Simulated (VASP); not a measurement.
Input of a VASP 6.6.1 run:

Contents of INCAR:

```
ALGO     = Normal         # electronic algorithm
EDIFF    = 1E-7           # SCF threshold, eV
EDIFFG   = -0.01          # ionic threshold
ENCUT    = 600            # plane-wave cutoff, eV
GGA      = PE             # functional
GGA_COMPAT= False        
IBRION   = 2              # ionic algorithm
ISIF     = 3              # what is computed and relaxed
ISMEAR   = 0              # smearing method
LASPH    = True           # aspherical terms in the spheres
LCHARG   = False          # write CHGCAR
LREAL    = False          # projectors in reciprocal space
LWAVE    = False          # write WAVECAR
NELM     = 120            # most SCF steps
NELMIN   = 4            
NSW      = 60             # ionic steps
PREC     = Accurate       # precision mode
PSTRESS  = 300.0        
SIGMA    = 0.01           # smearing width, eV
```

File KPOINTS:

```
k-points
0
Gamma
  12 12 4
```

The input POSCAR:

```
BN
1.0
    2.4982400000      0.0000000000      0.0000000000
   -1.2491200000      2.1635393000      0.0000000000
    0.0000000000      0.0000000000      6.6357000000
B N
2 2
Direct
    0.3333333349      0.6666666697      0.2500000000
    0.6666666674      0.3333333349      0.7500000000
    0.3333333349      0.6666666697      0.7500000000
    0.6666666674      0.3333333349      0.2500000000
```

Potentials or basis: VASP PAW PBE potentials, release 64 (B, N).

Run with:

```bash
$ cat potpaw_PBE.64/B/POTCAR potpaw_PBE.64/N/POTCAR > POTCAR
$ mpirun -np 1 vasp_std > vasp.out
```

Q: What does it give for the space group after relaxing (to 0.1 Å)?

A: P6_3/mmc (No. 194).

Q: Estimate the relaxed volume.

A: 6.80 Å³/atom.

Step by step:
| step | energy change (eV) | largest force (eV/Å) | pressure (GPa) | volume (Å³) |
| --- | --- | --- | --- | --- |
| 1 | 0.0000 | 0.0000 | 4.98 | 35.87 |
| 2 | 1.4750 | 0.0000 | 78.15 | 29.08 |
| 3 | 0.3130 | 0.0000 | 30.47 | 32.79 |
| 4 | 0.3535 | 0.0000 | 30.18 | 30.33 |
| 5 | 0.5250 | 0.0000 | 31.96 | 28.20 |
| 6 | 1.6378 | 0.0000 | 49.72 | 23.83 |
| 7 | 0.6822 | 0.0000 | 34.04 | 27.14 |
| 8 | 0.7241 | 0.0000 | 34.63 | 26.91 |
| 9 | 0.5559 | 0.0000 | 18.43 | 27.95 |
| 10 | 0.6665 | 0.0000 | 29.93 | 27.19 |

Caveat: the cell is relaxed towards a set pressure, so the run minimises the enthalpy, not the energy; the volume moved by over 15 % at a fixed basis, so the end points are rough.

The PBE cell relaxation behind this (4 atoms in its input) took 2.7 min of wall time on one MPI rank of Intel Xeon 8481C. The host was shared, so the time is rough.
